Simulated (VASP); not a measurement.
A run of VASP 6.6.1 is set up as follows.

The input INCAR:

```
SYSTEM = Sb
  PREC = Accurate
  ENCUT = 520
  EDIFF = 1E-6
  ISMEAR = -1
  SIGMA = 0.05
  LREAL = .False.
  LASPH = .True.
  NELM = 150
  ALGO = Normal
  ISIF = 2
  LWAVE = .False.
  LCHARG = .False.
  LNONCOLLINEAR = .True.
  MAGMOM = 0 0 0 0 0 0
  LORBIT = 11
  LSORBIT = .True.
  GGA_COMPAT = .False.
  LORBMOM = .True.
  GGA = PE
  NBANDS = 22
```

Contents of KPOINTS:

```
regular mesh
0
Gamma
  10 10 10
  0 0 0
```

File POSCAR:

```
Sb
1.0
    0.0000000000      3.4945307669      3.4945307669
    3.4945307669      0.0000000000      3.4945307669
    3.4945307669      3.4945307669      0.0000000000
Sb
2
Direct
    0.0000000000      0.0000000000      0.0000000000
    0.2500000000      0.2500000000      0.2500000000
```

Potentials or basis: VASP PAW PBE potentials, release 64 (Sb).

The run is started by

```sh
$ cat potpaw_PBE.64/Sb/POTCAR > POTCAR
$ mpirun -np 1 vasp_ncl > vasp.out
```

(1) Estimate the pressure.

(2) Predict the net moment.

Results:

(1) 0.1 GPa.

(2) 0.00 μB per cell.

Time and hardware: the PBE single point with spin-orbit coupling behind this (2 atoms in its input) needed 5.3 min (wall time) on one MPI rank of Intel Xeon 8259CL. The host was shared with other jobs.
